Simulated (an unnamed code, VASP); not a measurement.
**One calculation of WS2, two programs**

```xyz
6
Lattice="3.1264 -0.1720 -0.1720 -1.7121 2.7935 -0.0629 -1.2838 -1.2838 23.3426" Properties=species:S:1:pos:R:3 pbc="T T T"
W    -0.9085    0.9959   14.6130
W     1.0389    0.3419    8.4947
S    -0.4881    1.4162    6.9710
S     0.7903    0.0933   13.0139
S    -0.6599    1.2444   10.0938
S     0.6186   -0.0784   16.1367
```

Change from the starting cell: equal engineering shear yz, xz and xy -0.1100, equal normal strain along x, y and z +0.0000.

Alike in both runs: task single point; functional LDA; k mesh 12 × 12 × 2; occupations gaussian, width 0.05 eV; no spin polarisation.

|  | VASP | unnamed code |
| --- | --- | --- |
| version | VASP 6.6.1 | unnamed code |
| potentials or method | VASP PAW LDA potentials, release 64 (W_sv, S) | scalar-relativistic, plane waves, PAW |
| plane-wave cutoff (eV) | 520 | 420 |
| valence electrons in the cell | 52 | 52 |

The unnamed code gave:

* gap on the k mesh at the Fermi level (eV): 0.97
* least direct gap on the mesh (eV): 1.34
* rms of the force components (eV/Å): 1.812

Task: Estimate VASP's values.

Result: gap on the k mesh at the Fermi level (eV): 0.98; least direct gap on the mesh (eV): 1.35; rms of the force components (eV/Å): 1.819.

The unnamed code warns that its potentials were made for another functional, while VASP's fit it. LDA's correlation is that of Perdew and Zunger in VASP and of Perdew and Wang (1992) in the unnamed code. Atom by atom the forces differ by 0.019 eV/Å (rms over components).

Spin-orbit coupling is off throughout.

How long it took:

|  | VASP | unnamed code |
| --- | --- | --- |
| wall time | not given | 56 s |
| run on | 1 core | 2 threads |
| processor | virtual AMD Turin | Arm Neoverse N1 |
| launch command | `mpirun -np 1 vasp_std > vasp.out` | `dft run input.yaml --threads 2 --pin off --max-ram 4096MiB --backend cpu --events-out ev --progress --plain --runs-dir out` |

Each time is that of a single run on a shared host, so it is rough. A run may also have computed things that aren't shown. The unnamed code was a development build.
